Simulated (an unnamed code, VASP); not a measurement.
One calculation of Te, two programs

```
Te
1.0
     3.44206    0.00000    0.00000
    -1.72103    2.98092    0.00000
     0.00000    0.00000    5.62089
Te
2
Direct
  0.33333 0.66667 0.25000
  0.66667 0.33333 0.75000
```

Alike in both runs: task relaxation of cell and atoms; functional BLYP; k mesh 11 × 11 × 6; occupations fermi-dirac, width 0.1 eV; no spin polarisation.

```csv
,VASP,unnamed code
version,VASP 6.6.1,unnamed code
potentials or method,"VASP PAW PBE potentials, release 64 (Te), cutoff 600 eV","plane waves (420 eV) with PAW, scalar-relativistic"
valence electrons in the cell,12,32
```

The unnamed code gave:

- relaxed volume (Å³/atom): 35.47
- relaxed cell length with the largest relative difference (Å): 4.419

Q: Estimate VASP's values.

A: Relaxed volume (Å³/atom): 35.56; relaxed cell length with the largest relative difference (Å): 4.425.

VASP's potentials were made for PBE, not for BLYP. VASP's potentials hold 12 valence electrons a cell and the unnamed code's 32, so a difference there can come from the potentials and not from the codes.

Neither program's run includes spin-orbit coupling. Noted on VASP's run: the volume moved by over 15 %.

Cost of the runs:

- unnamed code: 21 s of wall time on 2 threads of an Arm Neoverse V2.

Each run was timed once on a host shared with other jobs, which can slow it. The unnamed code's time covers its whole relaxation, of 15 steps. The unnamed code was a development build.
